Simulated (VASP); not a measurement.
# Zn2CdSe3 (an interface model) in VASP: a series of runs

Zn2CdSe3 (an interface model) is run at these levels: PBEsol; tasks: single point.

Program: VASP 6.6.1. These are calculated values, not measurements. Logs are shortened: lines on timing, memory, paths and dates and some standing lists are left out, and cuts for length are marked.

## 1. The cell of the first run

The cell holds layers of an interface, 12 atoms: a = 3.977 Å, b = 3.977 Å, c = 20.532 Å, α = 90.00°, β = 90.00°, γ = 120.00°.

## 2. Single point, PBEsol

INCAR reads:

```
SYSTEM = Zn2CdSe3
ALGO = Normal
EDIFF = 1E-6
ENCUT = 400
GGA = PS
GGA_COMPAT = .False.
ISIF = 2
ISMEAR = -1
LASPH = .True.
LCHARG = .False.
LREAL = .False.
LWAVE = .False.
NBANDS = 66
NELM = 120
PREC = Accurate
SIGMA = 0.05
```

KPOINTS reads:

```
k-points
0
Gamma
  6 6 1
  0 0 0
```

POSCAR reads:

```
Zn2CdSe3
1.0
    3.9766080000      0.0000000000      0.0000000000
   -1.9883040000      3.4438430000      0.0000000000
    0.0000000000      0.0000000000     20.5320550000
Zn Cd Se
4 2 6
Direct
    0.3333330000      0.6666670000      0.0001520000
    0.3333330000      0.6666670000      0.3182900000
    0.6666670000      0.3333330000      0.1592210000
    0.6666670000      0.3333330000      0.4773580000
    0.3333330000      0.6666670000      0.6364270000
    0.6666670000      0.3333330000      0.8182900000
    0.3333330000      0.6666670000      0.1191490000
    0.3333330000      0.6666670000      0.4372870000
    0.3333330000      0.6666670000      0.7724760000
    0.6666670000      0.3333330000      0.2782180000
    0.6666670000      0.3333330000      0.5963560000
    0.6666670000      0.3333330000      0.9543390000
```

Potentials or basis: VASP PAW PBE potentials, release 64 (Zn, Cd, Se).

Command:

```console
cat potpaw_PBE.64/Zn/POTCAR potpaw_PBE.64/Cd/POTCAR potpaw_PBE.64/Se/POTCAR > POTCAR
mpirun -np 1 vasp_std > vasp.out
```

OUTCAR:

```text
SYSTEM = Zn2CdSe3
   EDIFF = 1E-6
   ENCUT = 400
   GGA = PS
   ISIF = 2
   ISMEAR = -1
   LASPH = .True.
   LREAL = .False.
   NELM = 120
   PREC = Accurate

 ion  position               nearest neighbor table
   1  0.333  0.667  0.000-   7 2.44  12 2.48  12 2.48  12 2.48
   2  0.333  0.667  0.318-  10 2.44  10 2.44  10 2.44   8 2.44
   3  0.667  0.333  0.159-   7 2.44   7 2.44   7 2.44  10 2.44
   4  0.667  0.333  0.477-   8 2.44   8 2.44   8 2.44  11 2.44
   5  0.333  0.667  0.636-  11 2.44  11 2.44  11 2.44   9 2.79
   6  0.667  0.333  0.818-   9 2.48   9 2.48   9 2.48  12 2.79
   7  0.333  0.667  0.119-   3 2.44   3 2.44   3 2.44   1 2.44
   8  0.333  0.667  0.437-   4 2.44   4 2.44   4 2.44   2 2.44
   9  0.333  0.667  0.772-   6 2.48   6 2.48   6 2.48   5 2.79
  10  0.667  0.333  0.278-   2 2.44   2 2.44   2 2.44   3 2.44
  11  0.667  0.333  0.596-   5 2.44   5 2.44   5 2.44   4 2.44
  12  0.667  0.333  0.954-   1 2.48   1 2.48   1 2.48   6 2.79

  LATTYP: Found a hexagonal cell.
 ALAT       =     3.9766080000
 C/A-ratio  =     5.1632081915

  Lattice vectors:

 A1 = (   3.9766080000,   0.0000000000,   0.0000000000)
 A2 = (  -1.9883040000,   3.4438430000,   0.0000000000)
 A3 = (   0.0000000000,   0.0000000000,  20.5320550000)

Analysis of symmetry for initial positions (statically):
=====================================================================
 Subroutine PRICEL returns:
 Original cell was already a primitive cell.

 Routine SETGRP: Setting up the symmetry group for a
 hexagonal supercell.

 Subroutine GETGRP returns: Found  6 space group operations
 (whereof  6 operations were pure point group operations)
 out of a pool of 24 trial point group operations.

The static configuration has the point symmetry C_3v.

Analysis of symmetry for dynamics (positions and initial velocities):
=====================================================================
 Subroutine PRICEL returns:
 Original cell was already a primitive cell.

 Routine SETGRP: Setting up the symmetry group for a
 hexagonal supercell.

 Subroutine GETGRP returns: Found  6 space group operations
 (whereof  6 operations were pure point group operations)
 out of a pool of 24 trial point group operations.

The dynamic configuration has the point symmetry C_3v.

 Subroutine INISYM returns: Found  6 space group operations
 (whereof  6 operations are pure point group operations),
 and found     1 'primitive' translations

----------------------------------------------------------------------------------------

                                     Primitive cell

  volume of cell :     281.1827

  direct lattice vectors                    reciprocal lattice vectors
     3.976608000  0.000000000  0.000000000     0.251470600  0.145186642  0.000000000
    -1.988304000  3.443843000  0.000000000     0.000000000  0.290373284  0.000000000
     0.000000000  0.000000000 20.532055000     0.000000000  0.000000000  0.048704331

  length of vectors
     3.976608000  3.976607525 20.532055000     0.290373249  0.290373284  0.048704331

  position of ions in fractional coordinates (direct lattice)
     0.333333000  0.666667000  0.000152000
     0.333333000  0.666667000  0.318290000
     0.666667000  0.333333000  0.159221000
     0.666667000  0.333333000  0.477358000
     0.333333000  0.666667000  0.636427000
     0.666667000  0.333333000  0.818290000
     0.333333000  0.666667000  0.119149000
     0.333333000  0.666667000  0.437287000
     0.333333000  0.666667000  0.772476000
     0.666667000  0.333333000  0.278218000
     0.666667000  0.333333000  0.596356000
     0.666667000  0.333333000  0.954339000

  ion indices of the primitive-cell ions
   primitive index   ion index
                 1           1
                 2           2
                 3           3
                 4           4
                 5           5
                 6           6
                 7           7
                 8           8
                 9           9
                10          10
                11          11
                12          12

----------------------------------------------------------------------------------------

 KPOINTS: k-points

Automatic generation of k-mesh.
 Grid dimensions read from file:
 generate k-points for:    6    6    1

 Generating k-lattice:

  Cartesian coordinates                     Fractional coordinates (reciprocal lattice)
     0.041911767  0.024197774  0.000000000     0.166666667  0.000000000  0.000000000
     0.000000000  0.048395547  0.000000000     0.000000000  0.166666667  0.000000000
     0.000000000  0.000000000  0.048704331     0.000000000  0.000000000  1.000000000

  Length of vectors
     0.048395541  0.048395547  0.048704331

  Shift w.r.t. Gamma in fractional coordinates (k-lattice)
     0.000000000  0.000000000  0.000000000

 Subroutine IBZKPT returns following result:
 ===========================================

 Found      7 irreducible k-points:

 Following reciprocal coordinates:
            Coordinates               Weight
  0.000000  0.000000  0.000000      1.000000
  0.166667 -0.000000  0.000000      6.000000
  0.333333 -0.000000  0.000000      6.000000
  0.500000 -0.000000  0.000000      3.000000
  0.166667  0.166667  0.000000      6.000000
  0.333333  0.166667  0.000000     12.000000
  0.333333  0.333333  0.000000      2.000000
   k-points           NKPTS =      7   k-points in BZ     NKDIM =      7   number of bands    NBANDS=     66
   number of dos      NEDOS =    301   number of ions     NIONS =     12
   total plane-waves  NPLWV = 109760
   dimension x,y,z NGX =    28 NGY =   28 NGZ =  140
   dimension x,y,z NGXF=    56 NGYF=   56 NGZF=  280
   ions per type =               4   2   6
   NGX,Y,Z   is equivalent  to a cutoff of  11.71, 11.71, 11.34 a.u.
   NGXF,Y,Z  is equivalent  to a cutoff of  23.41, 23.41, 22.67 a.u.
 SYSTEM =  Zn2CdSe3
   PREC   = accura    normal or accurate (medium, high low for compatibility)
   ISTART =      0    job   : 0-new  1-cont  2-samecut
   ICHARG =      2    charge: 1-file 2-atom 10-const
   ISPIN  =      1    spin polarized calculation?
   LNONCOLLINEAR =      F non collinear calculations
   LSORBIT =      F    spin-orbit coupling
   LASPH  =      T    aspherical Exc in radial PAW
   ENCUT  =  400.0 eV  29.40 Ry    5.42 a.u.   6.48  6.48 33.48*2*pi/ulx,y,z
   NELM   =    120;   NELMIN=  2; NELMDL= -5     # of ELM steps
   EDIFF  = 0.1E-05   stopping-criterion for ELM
   LREAL  =      F    real-space projection
   EDIFFG = 0.1E-04   stopping-criterion for IOM
   NSW    =      0    number of steps for IOM
   IBRION =     -1    ionic relax: 0-MD 1-quasi-New 2-CG
   NFREE  =      0    steps in history (QN), initial steepest desc. (CG)
   ISIF   =      2    stress and relaxation
   ISYM   =      2    0-nonsym 1-usesym 2-fastsym
   POTIM  = 0.5000    time-step for ionic-motion
   TEBEG  =    0.0;   TEEND  =   0.0 temperature during run
   PSTRESS=    0.0 pullay stress
   NELECT =     108.0000    total number of electrons
   NUPDOWN=      -1.0000    fix difference up-down
   EMIN   =  10.00;   EMAX   =-10.00  energy-range for DOS
   EFERMI =   0.00;   METHOD = LEGACY
   ISMEAR =    -1;   SIGMA  =   0.05  broadening in eV -4-tet -1-fermi 0-gaus
   EFERMI_NEDOS =   21; number of points for ismear=-14 and -15
   IALGO  =     38    algorithm
   IMIX   =      4    mixing-type and parameters
     AMIX     =   0.40;   BMIX     =  1.00
     AMIX_MAG =   1.60;   BMIX_MAG =  1.00
  volume/ion in A,a.u.               =      23.43       158.13
  Fermi-wavevector in a.u.,A,eV,Ry     =   1.190017  2.248806 19.267767  1.416141
  Thomas-Fermi vector in A             =   2.326111
   LORBIT       =      0    0 simple, 1 ext, 2 COOP (PROOUT), +10 PAW based schemes
   GGA     = PS    functional components
   LHFCALC =     F    Hartree Fock is set to
   AEXX    =    0.0000 exact exchange contribution
   IVDW    =     0    specifies the selected vdW correction
   LEPSILON=     F    determine dielectric tensor
   LRPA    =     F    only Hartree local field effects (RPA)
 non-spin polarized calculation
  energy-cutoff  :      400.00
  volume of cell :      281.18
 maximum number of plane-waves:      5179
 NGX is ok and might be reduce to    28

 number of electron     107.9999983 magnetization

 Free energy of the ion-electron system (eV)
  ---------------------------------------------------
  ext. energy  EPLUGINS =         0.00000000
  ---------------------------------------------------
  free energy    TOTEN  =       -38.50922327 eV

  energy without entropy =      -38.50912745  energy(sigma->0) =      -38.50917536

 E-fermi :   2.3446     XC(G=0):  -9.5746

 val. band max:        2.0058107023   @ k =   0.0000   0.0000   0.0000
 cond. band min:       2.6479600943   @ k =   0.0000   0.0000   0.0000
 fundamental gap:      0.6421493921
 Fermi energy:         2.3445848763

 k-point     1 :       0.0000    0.0000    0.0000
  band No.  band energies     occupation
      1     -12.2339      2.00000
      2     -11.8009      2.00000
      3     -11.4995      2.00000
      4     -11.2568      2.00000
      5     -11.1742      2.00000
      6     -10.5612      2.00000
[... 58 lines left out ...]
     65       7.4744      0.00000
     66       7.5420      0.00000

 k-point     2 :       0.1667   -0.0000    0.0000
  band No.  band energies     occupation
      1     -12.1115      2.00000
      2     -11.6591      2.00000
      3     -11.3691      2.00000
      4     -11.1547      2.00000
      5     -11.0605      2.00000
      6     -10.4419      2.00000
[... 334 lines left out ...]
     65       7.2867      0.00000
     66       7.7548      0.00000

 k-point     7 :       0.3333    0.3333    0.0000
  band No.  band energies     occupation
      1     -11.6770      2.00000
      2     -11.0495      2.00000
      3     -10.8532      2.00000
      4     -10.7938      2.00000
      5     -10.6427      2.00000
      6      -9.9711      2.00000
[... 58 lines left out ...]
     65       8.3597      0.00000
     66       8.4938      0.00000

------------------------ aborting loop because EDIFF is reached ----------------------------------------

  FORCE on cell =-STRESS in cart. coord.  units (eV):
  Direction    XX          YY          ZZ          XY          YZ          ZX
  --------------------------------------------------------------------------------------
  -------------------------------------------------------------------------------------
  Total        9.1151302      9.1151273     -1.3833589      0.0000000      0.0000000      0.0000000
  in kB       51.9379632     51.9379467     -7.8823715      0.0000000      0.0000000      0.0000000
  external PRESSURE =      31.9978461 kB  Pullay stress =       0.0000000 kB

 VOLUME and BASIS-vectors are now :
 -----------------------------------------------------------------------------
  energy-cutoff  :      400.00
  volume of cell :      281.18
      direct lattice vectors                 reciprocal lattice vectors
     3.976608000  0.000000000  0.000000000     0.251470600  0.145186642  0.000000000
    -1.988304000  3.443843000  0.000000000     0.000000000  0.290373284  0.000000000
     0.000000000  0.000000000 20.532055000     0.000000000  0.000000000  0.048704331

 POSITION                                       TOTAL-FORCE (eV/Angst)
 -----------------------------------------------------------------------------------
     -0.00000      2.29590      0.00312        -0.000000      0.000000     -0.537576
     -0.00000      2.29590      6.53515         0.000000      0.000000     -0.120819
      1.98831      1.14795      3.26913         0.000000     -0.000000     -0.139767
      1.98831      1.14795      9.80114         0.000000     -0.000000     -0.118037
     -0.00000      2.29590     13.06715        -0.000000      0.000000      1.807808
      1.98831      1.14795     16.80118        -0.000000     -0.000000      1.414632
     -0.00000      2.29590      2.44637         0.000000     -0.000000      0.038629
     -0.00000      2.29590      8.97840        -0.000000     -0.000000      0.115376
     -0.00000      2.29590     15.86052        -0.000000      0.000000     -1.354333
      1.98831      1.14795      5.71239         0.000000     -0.000000      0.121337
      1.98831      1.14795     12.24441        -0.000000      0.000000     -1.235544
      1.98831      1.14795     19.59454         0.000000      0.000000      0.008294
 -----------------------------------------------------------------------------------
    total drift:                               -0.000011      0.000006     -0.002844

  FREE ENERGIE OF THE ION-ELECTRON SYSTEM (eV)
  ---------------------------------------------------
  free  energy   TOTEN  =       -38.5092232722 eV

  energy  without entropy=      -38.5091274515  energy(sigma->0) =      -38.50917536
```

Wall time 3.3 min (1 thread of Intel Xeon 8481C, shared host); peak memory 0.36 GiB.

Results:

```yaml
Free_energy: -38.5092 eV
Pressure: 3.2 GPa
Largest_force: 1.808 eV/Å
Band_gap_on_the_k_mesh: 0.64 eV
```

Forces on the atoms (eV/Å):
```
Zn   0.000  0.000 -0.538
Zn   0.000  0.000 -0.121
Zn   0.000  0.000 -0.140
Zn   0.000  0.000 -0.118
Cd   0.000  0.000  1.808
Cd   0.000  0.000  1.415
Se   0.000  0.000  0.039
Se   0.000  0.000  0.115
Se   0.000  0.000 -1.354
Se   0.000  0.000  0.121
Se   0.000  0.000 -1.236
Se   0.000  0.000  0.008
```

Stress tensor (GPa, compression positive):
```
 5.19  0.00  0.00
 0.00  5.19  0.00
 0.00  0.00 -0.79
```

Caveat: semilocal functionals underestimate gaps, and a narrow one can read as zero; the PAW data sets were made with another functional, which shifts forces and pressure a little.

## 3. Single point, PBEsol

INCAR reads:

```
  PREC = Accurate
  ENCUT = 400
  EDIFF = 1E-6
  ISMEAR = -1
  SIGMA = 0.05
  LREAL = False
  LASPH = True
  NELM = 120
  ALGO = Normal
  ISIF = 2
  LWAVE = False
  LCHARG = False
  GGA = PS
  NBANDS = 66
  GGA_COMPAT = False
```

KPOINTS reads:

```
Automatic mesh
0
Gamma
  6 6 1
```

POSCAR reads:

```
Zn2CdSe3
1.0
    3.9766076831      0.0000000000      0.0000000000
   -1.9883038415      3.4438432744      0.0000000000
    0.0000000000      0.0000000000     20.5634642648
Zn Cd Se
4 2 6
Direct
    0.3333330000      0.6666670000      0.9974400000
    0.3333330000      0.6666670000      0.3151830000
    0.6666670000      0.3333330000      0.1563030000
    0.6666670000      0.3333330000      0.4736940000
    0.3333330000      0.6666670000      0.6476700000
    0.6666670000      0.3333330000      0.8302520000
    0.3333330000      0.6666670000      0.1159430000
    0.3333330000      0.6666670000      0.4336830000
    0.3333330000      0.6666670000      0.7738900000
    0.6666670000      0.3333330000      0.2747860000
    0.6666670000      0.3333330000      0.5916590000
    0.6666670000      0.3333330000      0.9570590000
```

Potentials or basis: VASP PAW PBE potentials, release 64 (Zn, Cd, Se).

Command:

```console
cat potpaw_PBE.64/Zn/POTCAR potpaw_PBE.64/Cd/POTCAR potpaw_PBE.64/Se/POTCAR > POTCAR
mpirun -np 1 vasp_std > vasp.out
```

Wall time 2.9 min (1 thread of Intel Xeon 8481C, shared host); peak memory 0.36 GiB.

It converged, with:

- Free energy: -38.9886 eV
- Pressure: 1.8 GPa
- Largest force: 0.036 eV/Å
- Band gap on the k mesh: 0.57 eV

Forces on the atoms (eV/Å):
```
Zn   0.000  0.000  0.009
Zn   0.000  0.000  0.010
Zn   0.000  0.000  0.008
Zn   0.000  0.000  0.004
Cd   0.000  0.000  0.019
Cd   0.000  0.000  0.021
Se   0.000  0.000 -0.007
Se   0.000  0.000 -0.008
Se   0.000  0.000 -0.019
Se   0.000  0.000 -0.009
Se   0.000  0.000 -0.036
Se   0.000  0.000  0.008
```

Stress tensor (GPa, compression positive):
```
2.65 0.00 0.00
0.00 2.65 0.00
0.00 0.00 0.01
```

Levels at points of the mesh, in eV from the valence-band top:
```csv
k point,band 52,band 53,band 54,band 55,band 56,band 57
"(0.00, 0.00, 0.00)",-0.36,0.00,0.00,0.57,1.89,2.06
"(0.50, 0.00, 0.00)",-1.57,-1.44,-0.91,2.01,2.09,2.56
```

Caveat: semilocal functionals underestimate gaps, and a narrow one can read as zero; the PAW data sets were made with another functional, which shifts forces and pressure a little.
